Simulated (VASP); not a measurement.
# B3C2 (P-3m1) in VASP: notebook

B3C2 is run at these levels: PBE; tasks: single point, relaxation of cell and atoms.

All numbers are computed with VASP 6.6.1; they aren't measurements. Logs are shortened: lines on timing, memory, paths and dates and some standing lists are left out, and cuts for length are marked.

## Step 1: The cell of the first run

Symmetry: P-3m1, No. 164, trigonal system. Conventional cell: a = 2.690 Å, b = 2.690 Å, c = 7.051 Å, α = 90.00°, β = 90.00°, γ = 120.00°. B (site symmetry -3m) has 6 C at 2.15 Å and 12 B at 2.19 to 2.69 Å within 2.8 Å. B (site symmetry 3m) has 3 C at 1.55 Å within 2.1 Å. Within 2.2 Å of C (site symmetry 3m) lie 6 B at 1.55 to 2.15 Å.

## Step 2: Single point, PBE

The input, INCAR:

```
SYSTEM = B3C2
PREC     = Accurate       ! precision mode
ENCUT    = 520            ! plane-wave cutoff, eV
EDIFF    = 1E-6           ! SCF threshold, eV
ISMEAR   = 0              ! smearing method
SIGMA    = 0.1            ! smearing width, eV
LREAL    = .FALSE.        ! projectors in reciprocal space
LASPH    = .TRUE.         ! aspherical terms in the spheres
NELM     = 100            ! most SCF steps
ALGO     = Normal         ! electronic algorithm
ISIF     = 2              ! what is computed and relaxed
LWAVE    = .FALSE.        ! write WAVECAR
LCHARG   = .FALSE.        ! write CHGCAR
GGA      = PE             ! functional
NBANDS   = 16             ! bands
```

The input, KPOINTS:

```
regular mesh
0
G
  6 6 4
  0 0 0
```

The input, POSCAR:

```
B3C2
1.0
    2.6898839144      0.0000000000      0.0000000000
   -1.3449419572      2.3295078031      0.0000000000
    0.0000000000      0.0000000000      7.0514269409
B C
3 2
Direct
    0.0000000000      0.0000000000      0.0000000000
    0.3333333333      0.6666666667      0.7818014890
    0.6666666667      0.3333333333      0.2181985110
    0.3333333333      0.6666666667      0.2111126276
    0.6666666667      0.3333333333      0.7888873724
```

Potentials or basis: VASP PAW PBE potentials, release 64 (B, C).

On the command line:

```console
cat potpaw_PBE.64/B/POTCAR potpaw_PBE.64/C/POTCAR > POTCAR
mpirun -np 1 vasp_std > vasp.out
```

OUTCAR:

```text
SYSTEM = B3C2
   PREC = Accurate
   ENCUT = 520
   EDIFF = 1E-6
   ISMEAR = 0
   LREAL = .FALSE.
   LASPH = .TRUE.
   NELM = 100
   ISIF = 2
   GGA = PE

 ion  position               nearest neighbor table
   1  0.000  0.000  0.000-
   2  0.333  0.667  0.782-   5 1.55   5 1.55   5 1.55
   3  0.667  0.333  0.218-   4 1.55   4 1.55   4 1.55
   4  0.333  0.667  0.211-   3 1.55   3 1.55   3 1.55
   5  0.667  0.333  0.789-   2 1.55   2 1.55   2 1.55

  LATTYP: Found a hexagonal cell.
 ALAT       =     2.6898839144
 C/A-ratio  =     2.6214614330

  Lattice vectors:

 A1 = (   2.6898839144,   0.0000000000,   0.0000000000)
 A2 = (  -1.3449419572,   2.3295078031,   0.0000000000)
 A3 = (   0.0000000000,   0.0000000000,   7.0514269409)

Analysis of symmetry for initial positions (statically):
=====================================================================
 Subroutine PRICEL returns:
 Original cell was already a primitive cell.

 Routine SETGRP: Setting up the symmetry group for a
 hexagonal supercell.

 Subroutine GETGRP returns: Found 12 space group operations
 (whereof 12 operations were pure point group operations)
 out of a pool of 24 trial point group operations.

The static configuration has the point symmetry D_3d.

Analysis of symmetry for dynamics (positions and initial velocities):
=====================================================================
 Subroutine PRICEL returns:
 Original cell was already a primitive cell.

 Routine SETGRP: Setting up the symmetry group for a
 hexagonal supercell.

 Subroutine GETGRP returns: Found 12 space group operations
 (whereof 12 operations were pure point group operations)
 out of a pool of 24 trial point group operations.

The dynamic configuration has the point symmetry D_3d.

 Subroutine INISYM returns: Found 12 space group operations
 (whereof 12 operations are pure point group operations),
 and found     1 'primitive' translations

----------------------------------------------------------------------------------------

                                     Primitive cell

  volume of cell :      44.1850

  direct lattice vectors                    reciprocal lattice vectors
     2.689883914  0.000000000  0.000000000     0.371763255  0.214637615  0.000000000
    -1.344941957  2.329507803  0.000000000     0.000000000  0.429275231  0.000000000
     0.000000000  0.000000000  7.051426941     0.000000000  0.000000000  0.141815268

  length of vectors
     2.689883914  2.689883914  7.051426941     0.429275231  0.429275231  0.141815268

  position of ions in fractional coordinates (direct lattice)
     0.000000000  0.000000000  0.000000000
     0.333333333  0.666666667  0.781801489
     0.666666667  0.333333333  0.218198511
     0.333333333  0.666666667  0.211112628
     0.666666667  0.333333333  0.788887372

  ion indices of the primitive-cell ions
   primitive index   ion index
                 1           1
                 2           2
                 3           3
                 4           4
                 5           5

----------------------------------------------------------------------------------------

 KPOINTS: regular mesh

Automatic generation of k-mesh.
 Grid dimensions read from file:
 generate k-points for:    6    6    4

 Generating k-lattice:

  Cartesian coordinates                     Fractional coordinates (reciprocal lattice)
     0.061960543  0.035772936  0.000000000     0.166666667 -0.000000000  0.000000000
     0.000000000  0.071545872  0.000000000     0.000000000  0.166666667  0.000000000
     0.000000000  0.000000000  0.035453817     0.000000000  0.000000000  0.250000000

  Length of vectors
     0.071545872  0.071545872  0.035453817

  Shift w.r.t. Gamma in fractional coordinates (k-lattice)
     0.000000000  0.000000000  0.000000000

 Subroutine IBZKPT returns following result:
 ===========================================

 Found     24 irreducible k-points:

 Following reciprocal coordinates:
            Coordinates               Weight
  0.000000  0.000000  0.000000      1.000000
[... 47 lines left out ...]
  band No.  band energies     occupation
      1     -13.0292      2.00000
      2     -11.3339      2.00000
      3      -4.7170      2.00000
      4      -0.9182      2.00000
      5       3.2478      2.00000
      6       3.2478      2.00000
[... 8 lines left out ...]
     15      12.8644      0.00000
     16      14.5148      0.00000

 k-point     2 :       0.1667    0.0000    0.0000
  band No.  band energies     occupation
      1     -12.4388      2.00000
      2     -10.7811      2.00000
      3      -4.1305      2.00000
      4      -0.2907      2.00000
      5       0.7109      2.00000
      6       1.4217      2.00000
[... 8 lines left out ...]
     15      14.5977      0.00000
     16      15.0802      0.00000

 k-point     3 :       0.3333    0.0000    0.0000
  band No.  band energies     occupation
      1     -10.7047      2.00000
      2      -9.1880      2.00000
      3      -3.5364      2.00000
      4      -2.9515      2.00000
      5      -1.8610      2.00000
      6       0.3218      2.00000
[... 8 lines left out ...]
     15      13.9067      0.00000
     16      14.9676      0.00000

 k-point     4 :       0.5000    0.0000    0.0000
  band No.  band energies     occupation
      1      -8.4307      2.00000
      2      -7.9431      2.00000
      3      -5.7609      2.00000
      4      -5.6749      2.00000
      5      -0.2711      2.00000
      6      -0.2103      2.00000
[... 8 lines left out ...]
     15      12.4267      0.00000
     16      15.2352      0.00000
[... 324 lines left out ...]
 k-point    22 :       0.1667    0.1667    0.5000
  band No.  band energies     occupation
      1     -11.2604      2.00000
      2      -9.7330      2.00000
      3      -2.8590      2.00000
      4      -1.5491      2.00000
      5      -1.0433      2.00000
      6      -0.1469      2.00000
[... 8 lines left out ...]
     15      12.8216      0.00000
     16      14.6338      0.00000

 k-point    23 :       0.3333    0.1667    0.5000
  band No.  band energies     occupation
      1      -9.0565      2.00000
      2      -7.8406      2.00000
      3      -4.9804      2.00000
      4      -4.1332      2.00000
      5      -1.9964      2.00000
      6      -1.2727      2.00000
[... 8 lines left out ...]
     15      13.8430      0.00000
     16      15.0284      0.00000

 k-point    24 :       0.3333    0.3333    0.5000
  band No.  band energies     occupation
      1      -7.1399      2.00000
      2      -7.1399      2.00000
      3      -5.1430      2.00000
      4      -4.1023      2.00000
      5      -4.0074      2.00000
      6      -4.0074      2.00000
[... 8 lines left out ...]
     15      15.5383      0.00000
     16      17.1652      0.00000

------------------------ aborting loop because EDIFF is reached ----------------------------------------

  FORCE on cell =-STRESS in cart. coord.  units (eV):
  Direction    XX          YY          ZZ          XY          YZ          ZX
  --------------------------------------------------------------------------------------
  -------------------------------------------------------------------------------------
  Total        0.0578710      0.0578710      0.0417964     -0.0000000      0.0000000      0.0000000
  in kB        2.0984417      2.0984417      1.5155652     -0.0000000      0.0000000      0.0000000
  external PRESSURE =       1.9041495 kB  Pullay stress =       0.0000000 kB

 VOLUME and BASIS-vectors are now :
 -----------------------------------------------------------------------------
  energy-cutoff  :      520.00
  volume of cell :       44.18
      direct lattice vectors                 reciprocal lattice vectors
     2.689883914  0.000000000  0.000000000     0.371763255  0.214637615  0.000000000
    -1.344941957  2.329507803  0.000000000     0.000000000  0.429275231  0.000000000
     0.000000000  0.000000000  7.051426941     0.000000000  0.000000000  0.141815268

 POSITION                                       TOTAL-FORCE (eV/Angst)
 -----------------------------------------------------------------------------------
      0.00000      0.00000      0.00000         0.000000      0.000000      0.000000
     -0.00000      1.55301      5.51282        -0.000000      0.000000     -0.004660
      1.34494      0.77650      1.53861        -0.000000     -0.000000      0.004660
     -0.00000      1.55301      1.48865         0.000000      0.000000      0.002363
      1.34494      0.77650      5.56278         0.000000     -0.000000     -0.002363
 -----------------------------------------------------------------------------------
    total drift:                                0.000000     -0.000000      0.000000

  FREE ENERGIE OF THE ION-ELECTRON SYSTEM (eV)
  ---------------------------------------------------
  free  energy   TOTEN  =       -34.3046547092 eV

  energy  without entropy=      -34.2988621988  energy(sigma->0) =      -34.30175845
```

It took 10 s on 1 thread of Intel Xeon 8481C, shared host; peak memory 0.15 GiB.

What came out:

- Free energy: -34.3047 eV
- Pressure: 0.2 GPa
- Largest force: 0.005 eV/Å
- Band gap on the k mesh: zero (an odd number of electrons rules out a gap without spin polarisation)

Forces in eV/Å, atoms in the order of the input:
```
B    0.000  0.000  0.000
B    0.000  0.000 -0.005
B    0.000  0.000  0.005
C    0.000  0.000  0.002
C    0.000  0.000 -0.002
```

Caveat: the k points lie up to 0.45 Å⁻¹ apart, too coarse for converged energies and pressures of a metal; this functional lacks dispersion, which binds layers or chains, so the pressure and a relaxed spacing across them are unreliable; an odd number of electrons without spin polarisation forces a metal; a magnetic or distorted state may lie lower.

## Step 3: Single point, PBE

This run uses another cell than the first one, of 8.74 Å³/atom.

The input, INCAR:

```
SYSTEM = B3C2
ALGO = Normal ; EDIFF = 1E-6
ENCUT = 520 ; GGA = PE
ISIF = 2 ; ISMEAR = 0
LASPH = .True. ; LCHARG = .False.
LREAL = .False. ; LWAVE = .False.
NBANDS = 16 ; NELM = 60
PREC = Accurate ; SIGMA = 0.1
```

The input, KPOINTS:

```
k-points
0
Gamma
  6 6 4
  0 0 0
```

The input, POSCAR:

```
B3C2
1.0
    2.6901653701      0.0000000000      0.0000000000
   -1.3450826850      2.3297515509      0.0000000000
    0.0000000000      0.0000000000      6.9695279057
B C
3 2
Direct
    0.0000000000      0.0000000000      0.0000000000
    0.3333333333      0.6666666667      0.7791565673
    0.6666666667      0.3333333333      0.2208434327
    0.3333333333      0.6666666667      0.2136145698
    0.6666666667      0.3333333333      0.7863854302
```

Potentials or basis: VASP PAW PBE potentials, release 64 (B, C).

On the command line:

```console
cat potpaw_PBE.64/B/POTCAR potpaw_PBE.64/C/POTCAR > POTCAR
mpirun -np 1 vasp_std > vasp.out
```

It used 16 s of CPU time on 1 thread of Intel(R) Xeon(R) Processor (Emerald Rapids), with other jobs on the host.

The run converged. Its results:

```
Free energy            : -34.3040 eV
Pressure               : 0.1 GPa
Band gap on the k mesh : zero (an odd number of electrons rules out a gap without spin polarisation)
```

Levels at points of the mesh, in eV from the Fermi level:
```tsv
k point	band 6	band 7	band 8	band 9	band 10	band 11
(0.00, 0.00, 0.00)	-1.36	-1.17	-1.17	1.62	3.40	3.40
(0.50, 0.00, 0.00)	-4.83	-4.06	-2.98	-0.33	1.45	3.66
(0.00, 0.00, 0.50)	-1.35	-1.17	-1.17	3.20	3.40	3.40
(0.50, 0.00, 0.50)	-4.65	-4.07	-2.84	-0.74	1.09	3.75
```

Caveat: the k points lie up to 0.45 Å⁻¹ apart, too coarse for converged energies and pressures of a metal; this functional lacks dispersion, which binds layers or chains, so the pressure and a relaxed spacing across them are unreliable; an odd number of electrons without spin polarisation forces a metal; a magnetic or distorted state may lie lower.

## Step 4: Single point, PBE

This run uses another cell than the first one, of 8.93 Å³/atom.

The input, INCAR:

```
  ALGO = Normal
  EDIFF = 1E-7
  ENCUT = 520
  GGA = PE
  ISIF = 2
  ISMEAR = 0
  LASPH = T
  LCHARG = F
  LREAL = F
  LWAVE = F
  NBANDS = 16
  NELM = 100
  PREC = Accurate
  SIGMA = 0.1
```

The input, KPOINTS:

```
k-points
0
Gamma
  18 18 6
```

The input, POSCAR:

```
B3C2
1.0
    2.6933620369      0.0000000000      0.0000000000
   -1.3466810184      2.3325199456      0.0000000000
    0.0000000000      0.0000000000      7.1091163032
B C
3 2
Direct
    0.0000000000      0.0000000000      0.0000000000
    0.3333333333      0.6666666667      0.7832855127
    0.6666666667      0.3333333333      0.2167144873
    0.3333333333      0.6666666667      0.2085916967
    0.6666666667      0.3333333333      0.7914083033
```

On the command line:

```console
cat potpaw_PBE.64/B/POTCAR potpaw_PBE.64/C/POTCAR > POTCAR
mpirun -np 1 vasp_std > vasp.out
```

Wall time 2.3 min (1 thread of Intel Xeon (Emerald Rapids), shared host); peak memory 0.24 GiB.

The run converged. Its results:

```yaml
Free_energy: -34.2576 eV
Pressure: 0.1 GPa
Band_gap_on_the_k_mesh: zero (an odd number of electrons rules out a gap without spin polarisation)
```

Stress tensor (GPa, compression positive):
```
 0.20  0.00  0.00
 0.00  0.20  0.00
 0.00  0.00 -0.02
```

Levels at points of the mesh, in eV from the Fermi level:
```tsv
k point	band 4	band 5	band 6	band 7	band 8	band 9	band 10	band 11	band 12	band 13
(0.00, 0.00, 0.00)	-5.57	-1.42	-1.42	-1.23	-1.23	1.61	3.34	3.34	7.04	7.55
(0.50, 0.00, 0.00)	-10.33	-4.93	-4.84	-4.12	-2.99	-0.41	1.39	3.58	4.10	4.56
(0.00, 0.00, 0.50)	-6.04	-1.42	-1.42	-1.24	-1.24	3.11	3.34	3.34	5.00	7.73
(0.50, 0.00, 0.50)	-10.34	-4.93	-4.71	-4.13	-2.89	-0.74	1.10	3.66	4.11	4.66
```

Caveat: this functional lacks dispersion, which binds layers or chains, so the pressure and a relaxed spacing across them are unreliable; an odd number of electrons without spin polarisation forces a metal; a magnetic or distorted state may lie lower.

## Step 5: Relaxation of cell and atoms, PBE

This run uses another cell than the first one, of 6.64 Å³/atom.

The input, INCAR:

```
PREC = Accurate
ENCUT = 600
EDIFF = 1E-6
ISMEAR = 0
SIGMA = 0.1
LREAL = F
LASPH = T
NELM = 100
ALGO = Normal
ISIF = 3
LWAVE = F
LCHARG = F
GGA = PE
IBRION = 2
NSW = 90
EDIFFG = -0.04
```

The input, KPOINTS:

```
regular mesh
0
Gamma
  6 6 4
```

The input, POSCAR:

```
B3C2
1.0
    3.1661738577      0.0000000000      0.0000000000
   -1.5830869288      2.7419869935      0.0000000000
    0.0000000000      0.0000000000      3.8228629482
B C
3 2
Direct
    0.0000000000      0.0000000000      0.0000000000
    0.3333333333      0.6666666667      0.6250000000
    0.6666666667      0.3333333333      0.3750000000
    0.3333333333      0.6666666667      0.1380000000
    0.6666666667      0.3333333333      0.8620000000
```

On the command line:

```console
cat potpaw_PBE.64/B/POTCAR potpaw_PBE.64/C/POTCAR > POTCAR
mpirun -np 1 vasp_std > vasp.out
```

It took 3.3 min on 1 thread of Intel Xeon 8481C, shared host; peak memory 0.16 GiB.

Results (log left out):

```
Free energy                           : -34.0635 eV
Relaxed volume                        : 7.36 Å³/atom
Relaxed cell                          : a = 2.696 Å, b = 2.696 Å, c = 5.844 Å, α = 90.00°, β = 90.00°, γ = 120.00°
Space group after relaxing (to 0.1 Å) : P-3m1 (No. 164)
Energy gained by relaxing             : 1551.6 meV/atom
Ionic steps                           : 28
Pressure after relaxing               : 0.2 GPa
Largest force after relaxing          : 0.024 eV/Å
Band gap on the k mesh                : zero (an odd number of electrons rules out a gap without spin polarisation)
```

Forces in eV/Å, atoms in the order of the input:
```
B    0.000  0.000  0.000
B    0.000  0.000  0.024
B    0.000  0.000 -0.024
C    0.000  0.000 -0.020
C    0.000  0.000  0.020
```

Stress tensor (GPa, compression positive):
```
-0.05  0.00  0.00
 0.00 -0.05  0.00
 0.00  0.00  0.64
```

The path:
```tsv
step	energy change (eV)	largest force (eV/Å)	pressure (GPa)	volume (Å³)
1	0.0000	4.1973	-1.59	33.19
2	-2.0431	4.9546	-3.41	32.87
3	-1.8129	9.7008	31.79	32.53
4	-2.6032	3.5779	0.79	32.77
5	-2.6389	5.2589	14.94	32.62
6	-2.7642	2.8262	5.54	32.70
7	-3.1869	4.5625	9.22	32.71
8	-3.2604	5.6883	12.23	32.71
9	-4.1709	4.5148	2.99	32.93
10	-5.6673	2.6689	-7.97	33.33
11	-6.2974	3.3259	16.72	33.10
12	-6.2499	3.1711	22.72	32.96
13	-6.6728	2.3156	8.51	34.21
14	-6.9364	1.0550	-8.95	36.08
15	-6.9433	0.8833	-11.42	36.40
16	-7.1029	0.8551	-6.70	35.69
17	-7.2507	1.2013	2.54	34.52
18	-7.2587	1.2826	7.13	34.05
19	-7.3935	1.2445	6.96	34.13
20	-7.6305	0.5301	9.67	34.37
21	-7.6367	0.5168	10.99	34.42
22	-7.7016	0.4549	-4.44	36.70
23	-7.7072	0.4734	-1.25	36.18
24	-7.7505	0.1803	-1.14	36.73
25	-7.7557	0.1222	-1.15	37.00
26	-7.7571	0.0573	0.80	36.72
27	-7.7571	0.0673	0.50	36.76
28	-7.7578	0.0237	0.18	36.78
```

Final structure:
```
B C
1.0
     2.69598    0.00000    0.00000
    -1.34799    2.33479    0.00000
     0.00000    0.00000    5.84361
B C
3 2
Direct
  0.00000 0.00000 0.00000
  0.33333 0.66667 0.73801
  0.66667 0.33333 0.26199
  0.33333 0.66667 0.25156
  0.66667 0.33333 0.74844
```

Levels at points of the mesh, in eV from the Fermi level:
```tsv
k point	band 4	band 5	band 6	band 7	band 8	band 9	band 10	band 11	band 12
(0.00, 0.00, 0.00)	-4.48	-1.73	-1.73	-1.40	-1.40	1.69	3.16	3.16	7.18
(0.50, 0.00, 0.00)	-10.42	-5.66	-5.24	-4.26	-3.58	0.48	2.01	3.28	3.96
(0.00, 0.00, 0.50)	-7.14	-1.60	-1.60	-1.54	-1.54	3.18	3.18	4.42	6.46
(0.50, 0.00, 0.50)	-10.68	-5.10	-4.44	-4.29	-2.72	-1.63	0.25	3.58	4.12
```

Caveat: the k points lie up to 0.45 Å⁻¹ apart in the final cell, too coarse for converged energies and pressures of a metal; a cell axis changed by over 15 % at a fixed basis, so the end point is rough; an odd number of electrons without spin polarisation forces a metal; a magnetic or distorted state may lie lower.

## Step 6: The runs side by side

| task | cell | k mesh | cutoff (eV) | gap on the mesh (eV) | pressure (GPa) |
| --- | --- | --- | --- | --- | --- |
| single point | a = 2.690, b = 2.690, c = 7.051 Å, angles 90.0, 90.0, 120.0°, 5 atoms, atomic positions A | 6 × 6 × 4 | 520 | none | 0.2 |
| single point | a = 2.690, b = 2.690, c = 6.970 Å, angles 90.0, 90.0, 120.0°, 5 atoms, atomic positions B | 6 × 6 × 4 | 520 | none | 0.1 |
| single point | a = 2.693, b = 2.693, c = 7.109 Å, angles 90.0, 90.0, 120.0°, 5 atoms, atomic positions C | 18 × 18 × 6 | 520 | none | 0.1 |
| relaxation of cell and atoms | relaxed from a = 3.166, b = 3.166, c = 3.823 Å, angles 90.0, 90.0, 120.0°, 5 atoms, atomic positions D | 6 × 6 × 4 | 600 | none | 0.2 |

Alike in all rows: level PBE; potentials or basis VASP PAW PBE potentials, release 64 (B, C); no spin polarisation; smearing gaussian 0.1 eV.

Caveats: some runs use coarse meshes; an odd number of electrons without spin polarisation forces a metal; a magnetic or distorted state may lie lower; this functional lacks dispersion, which binds layers or chains, so the pressure and a relaxed spacing across them are unreliable (at least some runs); a cell axis changed by over 15 % at a fixed basis, so the end point is rough (at least some runs).

Absolute energies hang on the potentials; compare differences alone.
